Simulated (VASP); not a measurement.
# ZnH8Cl2O4 in VASP: single point with r2SCAN+D3(BJ)

Aim: the single point of ZnH8Cl2O4 with r2SCAN+D3(BJ).

Program: VASP 6.6.1. These are calculated values, not measurements. Logs are shortened: lines on timing, memory, paths and dates and some standing lists are left out, and cuts for length are marked.

### Step 1. The cell of the first run

The cell holds a disordered packing, 15 atoms: a = 5.708 Å, b = 5.708 Å, c = 5.708 Å, α = 90.00°, β = 90.00°, γ = 90.00°.

### Step 2. Single point, r2SCAN+D3(BJ)

POSCAR reads:

```
ZnH8Cl2O4
1.0
    5.7082670000      0.0000000000      0.0000000000
    0.0000000000      5.7082670000      0.0000000000
    0.0000000000      0.0000000000      5.7082670000
O H Zn Cl
4 8 1 2
Direct
    0.6425242547      0.6990913354      0.6758093131
   -0.1023427951      0.2619534090      0.7758221541
    0.1786006156      0.6944839826      0.4488227338
    0.8346140781      0.8350170025      0.1395695051
    0.5510428997      0.7144550176      0.8270636254
    0.5867805413      0.5480472445      0.5693847187
   -0.2494101975      0.2799798958      0.8547953346
   -0.1617478650      0.2529138879      0.6248656554
    0.1652165184      0.7650658247      0.3043655807
    0.2174390231      0.5132205624      0.4791296553
    0.7218653227      0.9659849478      0.1958738090
    0.8376798072      0.6890707810      0.2307530464
    0.9801573753      0.8416915326      0.7257193821
    0.5040584121      0.3922731715      0.3093758579
    0.3132824726     -0.0651160851      0.9179668716
```

INCAR.step1 reads:

```
SYSTEM = ZnH8Cl2O4
  PREC = Accurate
  ENCUT = 580
  ISMEAR = -1
  SIGMA = 0.02
  LREAL = .False.
  LASPH = .True.
  NELM = 120
  NBANDS = 42
  GGA = PE
  ALGO = Normal
  EDIFF = 1E-5
  LWAVE = .True.
  LCHARG = .False.
  GGA_COMPAT = .False.
```

INCAR.step2 reads:

```
SYSTEM = ZnH8Cl2O4
  PREC = Accurate
  ENCUT = 580
  EDIFF = 1E-6
  ISMEAR = -1
  SIGMA = 0.02
  LREAL = .False.
  LASPH = .True.
  NELM = 120
  ALGO = Normal
  ISIF = 2
  LWAVE = .False.
  LCHARG = .False.
  METAGGA = R2SCAN
  LMIXTAU = .True.
  IVDW = 12
  VDW_S6 = 1.0
  VDW_S8 = 0.78981345
  VDW_A1 = 0.49484001
  VDW_A2 = 5.73083694
  NBANDS = 42
  ISTART = 1
  GGA_COMPAT = .False.
```

KPOINTS reads:

```
regular mesh
0
Gamma
  1 1 1
  0 0 0
```

Potentials or basis: VASP PAW PBE potentials, release 64 (O, H, Zn, Cl).

Run with:

```console
> cat potpaw_PBE.64/O/POTCAR potpaw_PBE.64/H/POTCAR potpaw_PBE.64/Zn/POTCAR potpaw_PBE.64/Cl/POTCAR > POTCAR
> cp INCAR.step1 INCAR
> mpirun -np 1 vasp_gam > vasp.out
> cp INCAR.step2 INCAR
> mpirun -np 1 vasp_gam > vasp.out
```

OUTCAR:

```text
SYSTEM = ZnH8Cl2O4
   PREC = Accurate
   ENCUT = 580
   EDIFF = 1E-6
   ISMEAR = -1
   LREAL = .False.
   LASPH = .True.
   NELM = 120
   ISIF = 2
   METAGGA = R2SCAN
   IVDW = 12
   ISTART = 1
 IVDW          = 12

 ion  position               nearest neighbor table
   1  0.643  0.699  0.676-   5 1.01   6 1.10  13 2.11
   2  0.898  0.262  0.776-   8 0.93   7 0.96  13 2.46
   3  0.179  0.694  0.449-   9 0.92  10 1.07  13 2.12
   4  0.835  0.835  0.140-  12 0.98  11 1.04  13 2.50
   5  0.551  0.714  0.827-   1 1.01
   6  0.587  0.548  0.569-   1 1.10
   7  0.751  0.280  0.855-   2 0.96
   8  0.838  0.253  0.625-   2 0.93
   9  0.165  0.765  0.304-   3 0.92
  10  0.217  0.513  0.479-   3 1.07
  11  0.722  0.966  0.196-   4 1.04
  12  0.838  0.689  0.231-   4 0.98
  13  0.980  0.842  0.726-   1 2.11   3 2.12  15 2.26   2 2.46   4 2.50
  14  0.504  0.392  0.309-
  15  0.313  0.935  0.918-  13 2.26

  LATTYP: Found a simple cubic cell.
 ALAT       =     5.7082670000

  Lattice vectors:

 A1 = (   5.7082670000,   0.0000000000,   0.0000000000)
 A2 = (   0.0000000000,   5.7082670000,   0.0000000000)
 A3 = (   0.0000000000,   0.0000000000,   5.7082670000)

Analysis of symmetry for initial positions (statically):
=====================================================================
 Subroutine PRICEL returns:
 Original cell was already a primitive cell.

 Routine SETGRP: Setting up the symmetry group for a
 simple cubic supercell.

 Subroutine GETGRP returns: Found  1 space group operations
 (whereof  1 operations were pure point group operations)
 out of a pool of 48 trial point group operations.

The static configuration has the point symmetry C_1 .

Analysis of symmetry for dynamics (positions and initial velocities):
=====================================================================
 Subroutine PRICEL returns:
 Original cell was already a primitive cell.

 Routine SETGRP: Setting up the symmetry group for a
 simple cubic supercell.

 Subroutine GETGRP returns: Found  1 space group operations
 (whereof  1 operations were pure point group operations)
 out of a pool of 48 trial point group operations.

The dynamic configuration has the point symmetry C_1 .

 Subroutine INISYM returns: Found  1 space group operations
 (whereof  1 operations are pure point group operations),
 and found     1 'primitive' translations

----------------------------------------------------------------------------------------

                                     Primitive cell

  volume of cell :     186.0000

  direct lattice vectors                    reciprocal lattice vectors
     5.708267000  0.000000000  0.000000000     0.175184517  0.000000000  0.000000000
     0.000000000  5.708267000  0.000000000     0.000000000  0.175184517  0.000000000
     0.000000000  0.000000000  5.708267000     0.000000000  0.000000000  0.175184517

  length of vectors
     5.708267000  5.708267000  5.708267000     0.175184517  0.175184517  0.175184517

  position of ions in fractional coordinates (direct lattice)
     0.642524255  0.699091335  0.675809313
     0.897657205  0.261953409  0.775822154
     0.178600616  0.694483983  0.448822734
     0.834614078  0.835017003  0.139569505
     0.551042900  0.714455018  0.827063625
     0.586780541  0.548047244  0.569384719
     0.750589803  0.279979896  0.854795335
     0.838252135  0.252913888  0.624865655
     0.165216518  0.765065825  0.304365581
     0.217439023  0.513220562  0.479129655
     0.721865323  0.965984948  0.195873809
     0.837679807  0.689070781  0.230753046
     0.980157375  0.841691533  0.725719382
     0.504058412  0.392273172  0.309375858
     0.313282473  0.934883915  0.917966872

  ion indices of the primitive-cell ions
   primitive index   ion index
                 1           1
                 2           2
                 3           3
                 4           4
                 5           5
                 6           6
                 7           7
                 8           8
                 9           9
                10          10
                11          11
                12          12
                13          13
                14          14
                15          15

----------------------------------------------------------------------------------------

 KPOINTS: regular mesh

Automatic generation of k-mesh.
 Grid dimensions read from file:
 generate k-points for:    1    1    1

 Generating k-lattice:

  Cartesian coordinates                     Fractional coordinates (reciprocal lattice)
     0.175184517  0.000000000  0.000000000     1.000000000  0.000000000  0.000000000
     0.000000000  0.175184517  0.000000000     0.000000000  1.000000000  0.000000000
     0.000000000  0.000000000  0.175184517     0.000000000  0.000000000  1.000000000

  Length of vectors
     0.175184517  0.175184517  0.175184517

  Shift w.r.t. Gamma in fractional coordinates (k-lattice)
     0.000000000  0.000000000  0.000000000

 Subroutine IBZKPT returns following result:
 ===========================================

 Found      1 irreducible k-points:

 Following reciprocal coordinates:
            Coordinates               Weight
  0.000000  0.000000  0.000000      1.000000
   k-points           NKPTS =      1   k-points in BZ     NKDIM =      1   number of bands    NBANDS=     42
   number of dos      NEDOS =    301   number of ions     NIONS =     15
   total plane-waves  NPLWV = 110592
   dimension x,y,z NGX =    48 NGY =   48 NGZ =   48
   dimension x,y,z NGXF=    96 NGYF=   96 NGZF=   96
   ions per type =               4   8   1   2
   NGX,Y,Z   is equivalent  to a cutoff of  13.98, 13.98, 13.98 a.u.
   NGXF,Y,Z  is equivalent  to a cutoff of  27.96, 27.96, 27.96 a.u.
 SYSTEM =  ZnH8Cl2O4
   PREC   = accura    normal or accurate (medium, high low for compatibility)
   ISTART =      1    job   : 0-new  1-cont  2-samecut
   ICHARG =      0    charge: 1-file 2-atom 10-const
   ISPIN  =      1    spin polarized calculation?
   LNONCOLLINEAR =      F non collinear calculations
   LSORBIT =      F    spin-orbit coupling
   LASPH  =      T    aspherical Exc in radial PAW
   ENCUT  =  580.0 eV  42.63 Ry    6.53 a.u.  11.21 11.21 11.21*2*pi/ulx,y,z
   NELM   =    120;   NELMIN=  2; NELMDL=  0     # of ELM steps
   EDIFF  = 0.1E-05   stopping-criterion for ELM
   LREAL  =      F    real-space projection
   EDIFFG = 0.1E-04   stopping-criterion for IOM
   NSW    =      0    number of steps for IOM
   IBRION =     -1    ionic relax: 0-MD 1-quasi-New 2-CG
   NFREE  =      0    steps in history (QN), initial steepest desc. (CG)
   ISIF   =      2    stress and relaxation
   ISYM   =      2    0-nonsym 1-usesym 2-fastsym
   POTIM  = 0.5000    time-step for ionic-motion
   TEBEG  =    0.0;   TEEND  =   0.0 temperature during run
   PSTRESS=    0.0 pullay stress
   NELECT =      58.0000    total number of electrons
   NUPDOWN=      -1.0000    fix difference up-down
   EMIN   =  10.00;   EMAX   =-10.00  energy-range for DOS
   EFERMI =   0.00;   METHOD = LEGACY
   ISMEAR =    -1;   SIGMA  =   0.02  broadening in eV -4-tet -1-fermi 0-gaus
   EFERMI_NEDOS =   21; number of points for ismear=-14 and -15
   IALGO  =     38    algorithm
   IMIX   =      4    mixing-type and parameters
     AMIX     =   0.40;   BMIX     =  1.00
     AMIX_MAG =   1.60;   BMIX_MAG =  1.00
  volume/ion in A,a.u.               =      12.40        83.68
  Fermi-wavevector in a.u.,A,eV,Ry     =   1.110145  2.097871 16.768132  1.232423
  Thomas-Fermi vector in A             =   2.246694
   LORBIT       =      0    0 simple, 1 ext, 2 COOP (PROOUT), +10 PAW based schemes
   METAGGA = R2SCAN    functional components
   LHFCALC =     F    Hartree Fock is set to
   AEXX    =    0.0000 exact exchange contribution
   IVDW    =    12    specifies the selected vdW correction
   LEPSILON=     F    determine dielectric tensor
   LRPA    =     F    only Hartree local field effects (RPA)
 non-spin polarized calculation
  energy-cutoff  :      580.00
  volume of cell :      186.00
 maximum number of plane-waves:      2944
 NGX is ok and might be reduce to    48

 number of electron      58.0000004 magnetization

 Free energy of the ion-electron system (eV)
  ---------------------------------------------------
  ext. energy  EPLUGINS =         0.00000000
  ---------------------------------------------------
  free energy    TOTEN  =       -85.22420406 eV

  energy without entropy =      -85.22420406  energy(sigma->0) =      -85.22420406

 E-fermi :  -1.4322     XC(G=0):  -8.0526

 val. band max:       -1.9608838297   @ k =   0.0000   0.0000   0.0000
 cond. band min:       1.4356593413   @ k =   0.0000   0.0000   0.0000
 fundamental gap:      3.3965431710
 Fermi energy:        -1.4321651524

 k-point     1 :       0.0000    0.0000    0.0000
  band No.  band energies     occupation
      1     -23.8755      2.00000
      2     -22.7818      2.00000
      3     -22.1490      2.00000
      4     -21.6499      2.00000
      5     -15.5386      2.00000
      6     -15.2698      2.00000
[... 33 lines left out ...]
     40       8.8800      0.00000
     41       8.9791      0.00000
 [bands above 41 left out]

------------------------ aborting loop because EDIFF is reached ----------------------------------------

 Edisp (eV)   -0.48543

 E8    (eV) :    -0.0997

  FORCE on cell =-STRESS in cart. coord.  units (eV):
  Direction    XX          YY          ZZ          XY          YZ          ZX
  --------------------------------------------------------------------------------------
  -------------------------------------------------------------------------------------
  Total      -2.18249    -7.36716     2.11288    -2.41752    -0.26563     0.22055
  in kB     -18.79962   -63.45964    18.20003   -20.82413    -2.28808     1.89979
  external pressure =      -21.35 kB  Pullay stress =        0.00 kB

 VOLUME and BASIS-vectors are now :
 -----------------------------------------------------------------------------
  energy-cutoff  :      580.00
  volume of cell :      186.00
      direct lattice vectors                 reciprocal lattice vectors
     5.708267000  0.000000000  0.000000000     0.175184517  0.000000000  0.000000000
     0.000000000  5.708267000  0.000000000     0.000000000  0.175184517  0.000000000
     0.000000000  0.000000000  5.708267000     0.000000000  0.000000000  0.175184517

 POSITION                                       TOTAL-FORCE (eV/Angst)
 -----------------------------------------------------------------------------------
      3.66770      3.99060      3.85770         0.999176     -1.194628      0.088885
      5.12407      1.49530      4.42860         0.906727     -0.920071      1.372000
      1.01950      3.96430      2.56200        -1.243258     -2.630163      5.181020
      4.76420      4.76650      0.79670        -0.813415      1.823705      0.195146
      3.14550      4.07830      4.72110         0.399689      0.080537     -1.305140
      3.34950      3.12840      3.25020         0.705730      1.861165      0.636377
      4.28457      1.59820      4.87940        -0.486194      0.158974      1.037318
      4.78497      1.44370      3.56690        -0.677892      0.296042     -2.913964
      0.94310      4.36720      1.73740         0.191172      0.331599     -3.053495
      1.24120      2.92960      2.73500        -0.094218      3.140080     -1.935323
      4.12060      5.51410      1.11810         1.357207     -2.514877     -0.328189
      4.78170      3.93340      1.31720        -1.041062      0.890871     -0.104479
      5.59500      4.80460      4.14260        -0.362898     -0.486749      0.662942
      2.87730      2.23920      1.76600         1.051428     -1.264192      0.000673
      1.78830      5.33657      5.24000        -0.892193      0.427709      0.466230
 -----------------------------------------------------------------------------------
    total drift:                               -0.017323      0.009502      0.019265

  FREE ENERGIE OF THE ION-ELECTRON SYSTEM (eV)
  ---------------------------------------------------
  free  energy   TOTEN  =       -85.7096302539 eV

  energy  without entropy=      -85.7096302539  energy(sigma->0) =      -85.70963025
```

Run time: 1.7 min. Hardware: 1 thread of Intel Xeon (Emerald Rapids), shared host; peak memory 0.34 GiB.

What came out:

* Free energy: -85.7096 eV
* Pressure: -2.1 GPa
* Largest force: 5.942 eV/Å
* Dispersion energy per atom: -0.032 eV

Forces on the atoms (eV/Å):
```
O    0.999 -1.195  0.089
O    0.907 -0.920  1.372
O   -1.243 -2.630  5.181
O   -0.813  1.824  0.195
H    0.400  0.081 -1.305
H    0.706  1.861  0.636
H   -0.486  0.159  1.037
H   -0.678  0.296 -2.914
H    0.191  0.332 -3.053
H   -0.094  3.140 -1.935
H    1.357 -2.515 -0.328
H   -1.041  0.891 -0.104
Zn  -0.363 -0.487  0.663
Cl   1.051 -1.264  0.001
Cl  -0.892  0.428  0.466
```

Stress tensor (GPa, compression positive):
```
-1.88 -2.08  0.19
-2.08 -6.35 -0.23
 0.19 -0.23  1.82
```

Levels at points of the mesh, in eV from the Fermi level:
| k point | band 26 | band 27 | band 28 | band 29 | band 30 | band 31 | band 32 | band 33 |
| --- | --- | --- | --- | --- | --- | --- | --- | --- |
| (0.00, 0.00, 0.00) | -1.42 | -1.15 | -0.82 | -0.53 | 2.87 | 5.92 | 6.52 | 7.05 |

Caveat: the k points lie up to 1.10 Å⁻¹ apart, too coarse for converged energies, forces and pressures; the atoms stand as in a frame of molecular dynamics; the PAW data sets were made with another functional, which shifts forces and pressure a little.
